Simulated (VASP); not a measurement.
Wanted: the native input for a VASP 6.6.1 run.

```
Task                   : single point
Functional             : PBE
Dispersion             : D3(BJ)
Potentials or basis    : VASP PAW PBE potentials, release 64 (Al, O, H)
Cutoff                 : 520 eV
k mesh                 : 1 × 1 × 1
Occupations            : gaussian, width 0.03 eV
Spin                   : no spin polarisation
Dipole correction      : no
Further INCAR settings : LREAL = Auto; ALGO = Normal; EDIFF = 1e-06; NBANDS = 185; NELMDL = -8
```

The structure of Al24H2O37 lies in POSCAR:

```
Al24H2O37
1.0
    9.5180000000      0.0000000000      0.0000000000
   -4.7590000000      8.2428300000      0.0000000000
    0.0000000000      0.0000000000     21.5063460000
Al O H
24 37 2
Direct
    0.0000000000      0.0000000000      0.2169200000
    0.3363361493      0.1642063425      0.3002864356
   -0.0057882562     -0.0028843304      0.3509777233
    0.3333330000      0.1666670000      0.1162450000
    0.1666670000      0.3333330000      0.1941760000
    0.1655122439      0.3373975103      0.3161258918
    0.0000000000      0.5000000000      0.2169200000
    0.3341994556      0.6653343523      0.3056976534
   -0.0026331811      0.5008122477      0.3639522177
    0.3333330000      0.6666670000      0.1162450000
    0.1666670000      0.8333330000      0.1941760000
    0.1657208433      0.8331679282      0.3180862825
    0.5000000000      0.0000000000      0.2169200000
    0.8319469553      0.1681107390      0.3059532596
    0.5005243582      0.0006602281      0.3640212838
    0.8333330000      0.1666670000      0.1162450000
    0.6666670000      0.3333330000      0.1941760000
    0.6634718975      0.3357323936      0.3174135239
    0.5000000000      0.5000000000      0.2169200000
    0.8262780046      0.6632763070      0.3053288880
    0.5153105959      0.5173913991      0.3921716999
    0.8333330000      0.6666670000      0.1162450000
    0.6666670000      0.8333330000      0.1941760000
    0.6615446265      0.8281258553      0.3173834940
    0.1531200000      0.0000000000      0.1552100000
    0.0000000000      0.1531200000      0.1552100000
    0.3468800000      0.3468800000      0.1552100000
    0.4912084132      0.1741050813      0.3578850635
    0.3311366417      0.3282138620      0.3627191188
    0.1810751696      0.0119410951      0.3573477345
    0.0097982689      0.3340520541      0.2579127301
    0.1660175805      0.1764188633      0.2592778985
    0.3202221256      0.4845004161      0.2581953765
    0.1531200000      0.5000000000      0.1552100000
    0.0000000000      0.6531200000      0.1552100000
    0.3468800000      0.8468800000      0.1552100000
    0.4920846750      0.6688610556      0.3568591849
    0.3246729337      0.8209688604      0.3589558308
    0.1775832064      0.5052138039      0.3589104301
    0.0097874715      0.8376444826      0.2601407479
    0.1643375651      0.6769573509      0.2584275752
    0.3217090477      0.9867035338      0.2570551453
    0.6531200000      0.0000000000      0.1552100000
    0.5000000000      0.1531200000      0.1552100000
    0.8468800000      0.3468800000      0.1552100000
    0.9986984909      0.1780100775      0.3587451636
    0.8218317648      0.3202945563      0.3591708830
    0.6797824519      0.0041468501      0.3588361597
    0.5092935125      0.3319392963      0.2566592275
    0.6642692503      0.1761430029      0.2584206236
    0.8225735128      0.4887231985      0.2579832868
    0.6531200000      0.5000000000      0.1552100000
    0.5000000000      0.6531200000      0.1552100000
    0.8468800000      0.8468800000      0.1552100000
    0.9931478095      0.6763946045      0.3592746495
    0.8200068351      0.8164948417      0.3592438438
    0.6729739529      0.5048357330      0.3565655224
    0.5114729757      0.8353292877      0.2579794465
    0.6667592029      0.6801627776      0.2556993409
    0.8288116229      0.9915257158      0.2605456430
    0.4880061471      0.4859013493      0.4715973806
    0.5819806381      0.5188735371      0.4974962619
    0.2884475568      0.2538123511      0.3979928798
```

The input as run:

INCAR

```
PREC     = Accurate       # precision mode
ENCUT    = 520            # plane-wave cutoff, eV
EDIFF    = 1E-6           # SCF threshold, eV
ISMEAR   = 0              # smearing method
SIGMA    = 0.03           # smearing width, eV
LREAL    = Auto         
LASPH    = True           # aspherical terms in the spheres
NELM     = 120            # most SCF steps
ALGO     = Normal         # electronic algorithm
ISIF     = 2              # what is computed and relaxed
LWAVE    = False          # write WAVECAR
LCHARG   = False          # write CHGCAR
GGA      = PE             # functional
IVDW     = 12             # dispersion correction
NBANDS   = 185            # bands
GGA_COMPAT= False        
NELMDL   = -8
```

KPOINTS

```
Automatic mesh
0
Gamma
  1 1 1
```

Potentials or basis: VASP PAW PBE potentials, release 64 (Al, O, H).

Run with:

```bash
$ cat potpaw_PBE.64/Al/POTCAR potpaw_PBE.64/O/POTCAR potpaw_PBE.64/H/POTCAR > POTCAR
$ mpirun -np 1 vasp_gam > vasp.out
```

Results of the run:

```json
{
 "Largest force": "6.577 eV/Å",
 "Dispersion energy per atom": "-0.157 eV"
}
```

Caveat: the k points lie up to 0.76 Å⁻¹ apart; there is no dipole correction, which matters where the two faces differ.

It took 22 min on 1 thread of Oxide Virtual Turin-like Processor, on a shared host, peak memory 1.4 GiB.
